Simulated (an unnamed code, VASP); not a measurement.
## Two plane-wave programs on Ti16SO31

```
CELL_PARAMETERS angstrom
0.00000 9.18500 5.44700
5.14500 0.00000 5.44700
5.14500 9.18500 0.00000
ATOMIC_POSITIONS crystal
Ti 0.44866 0.44653 0.66087
Ti 0.95246 0.95965 0.17950
Ti 0.90893 0.18747 0.45434
Ti 0.42658 0.70993 0.96525
Ti 0.18241 0.41712 0.44596
Ti 0.69704 0.92170 0.94150
Ti 0.45873 0.94916 0.40921
Ti 0.96028 0.44868 0.90895
Ti 0.06128 0.04319 0.81208
Ti 0.54654 0.54630 0.31305
Ti 0.58806 0.32147 0.04295
Ti 0.08664 0.82995 0.53393
Ti 0.31597 0.12610 0.04652
Ti 0.81680 0.58070 0.55863
Ti 0.01387 0.56592 0.10515
Ti 0.54884 0.03859 0.58241
S 0.33450 0.48912 0.94202
O 0.82146 0.04511 0.41301
O 0.70679 0.40047 0.55901
O 0.20656 0.90346 0.06670
O 0.40009 0.20876 0.33178
O 0.90128 0.70773 0.82784
O 0.56056 0.82631 0.20704
O 0.06285 0.32504 0.70554
O 0.17021 0.93920 0.59715
O 0.67371 0.43592 0.09685
O 0.79642 0.09597 0.93995
O 0.28579 0.59939 0.44583
O 0.06218 0.27964 0.18612
O 0.58764 0.78354 0.68183
O 0.92582 0.67565 0.30079
O 0.43860 0.15693 0.78726
O 0.02845 0.82443 0.98543
O 0.52438 0.32000 0.47771
O 0.16816 0.99613 0.32016
O 0.67459 0.49084 0.82688
O 0.49118 0.16454 0.03002
O 0.98754 0.66586 0.51844
O 0.33018 0.01518 0.65923
O 0.81937 0.52161 0.16105
O 0.47686 0.66936 0.50982
O 0.98053 0.17015 0.01034
O 0.35058 0.52457 0.17619
O 0.84161 0.01468 0.66940
O 0.01679 0.34215 0.46812
O 0.51780 0.86147 0.97353
O 0.17031 0.48108 0.83237
O 0.67412 0.97325 0.33226
```

Alike in both runs: functional PBE; k mesh 3 × 3 × 3; occupations fermi-dirac, width 0.01 eV; no spin polarisation.

The unnamed code relaxed the structure, and its values are those at the end. VASP's run is a single point on that final structure, the one shown.

```csv
,VASP,unnamed code
version,VASP 6.6.1,unnamed code
potentials or method,"VASP PAW PBE potentials, release 64 (Ti_sv, S, O)","plane-wave PAW, scalar-relativistic"
plane-wave cutoff (eV),520,420
valence electrons in the cell,384,384
```

```tsv
	VASP	unnamed code	unnamed code less VASP
gap on the k mesh at the Fermi level (eV)	1.78	1.80	+0.014
pressure (GPa)	9.7	9.0	-0.68
rms of the force components (eV/Å)	0.024	0.003	-0.0214
```

The unnamed code's warnings: stress scf threshold loose.

Run times:

- unnamed code: 224 s of wall time on 4 threads of an AMD EPYC 9R45 (Zen 5), started by `dft run input.yaml --threads 4 --pin off --max-ram 8192MiB --backend cpu --events-out ev --progress --plain --runs-dir out`.

Each run was timed once on a host shared with other jobs, which can slow it. The unnamed code's time covers its whole relaxation, of 11 steps. The unnamed code was a development build. These times show the scale of the cost.
